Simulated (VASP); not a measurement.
Set up this calculation in VASP 6.6.1, as the native input.

```yaml
Task: single point
Functional: revPBE
Potentials_or_basis: VASP PAW PBE potentials, release 64 (Sb)
Cutoff: 520 eV
k_mesh: 14 × 14 × 4
Occupations: fermi-dirac, width 0.1 eV
Spin: no spin polarisation
Dipole_correction: no
Further_INCAR_settings: ALGO = Normal; EDIFF = 1e-07; NBANDS = 18
```

The structure of Sb lies in POSCAR:

```
Sb
1.0
    3.4042639771      0.0000000000      0.0000000000
   -1.7021319886      2.9481790854      0.0000000000
    0.0000000000      0.0000000000     11.5578960906
Sb
4
Direct
    0.0000000000      0.0000000000      1.0000000000
    0.0000000000      0.0000000000      0.5000000000
    0.3333333333      0.6666666667      0.2500000000
    0.6666666667      0.3333333333      0.7500000000
```

This isn't the form of Sb at room conditions, which is rhombohedral.

The input as run:

INCAR

```
SYSTEM = Sb
PREC = Accurate
ENCUT = 520
EDIFF = 1E-7
ISMEAR = -1
SIGMA = 0.1
LREAL = .False.
LASPH = .True.
NELM = 80
ALGO = Normal
ISIF = 2
LWAVE = .False.
LCHARG = .True.
GGA = RE
LELF = .True.
LVHAR = .True.
NBANDS = 18
```

KPOINTS

```
Automatic mesh
0
Gamma
  14 14 4
  0 0 0
```

Potentials or basis: VASP PAW PBE potentials, release 64 (Sb).

The run is started by

```sh
$ cat potpaw_PBE.64/Sb/POTCAR > POTCAR
$ mpirun -np 1 vasp_std > vasp.out
```

Results of the run:

```
Pressure               : -2.2 GPa
Band gap on the k mesh : zero (bands 10 and 11 overlap by 6.36 eV)
```

Caveat: the PAW data sets were made with another functional, which shifts forces and pressure a little; spin-orbit coupling is left out, which moves the levels of the heavy elements.

Wall time 100 s on 1 thread of AMD EPYC 9R45 96-Core Processor (Zen 5) (shared host), peak memory 0.27 GiB.
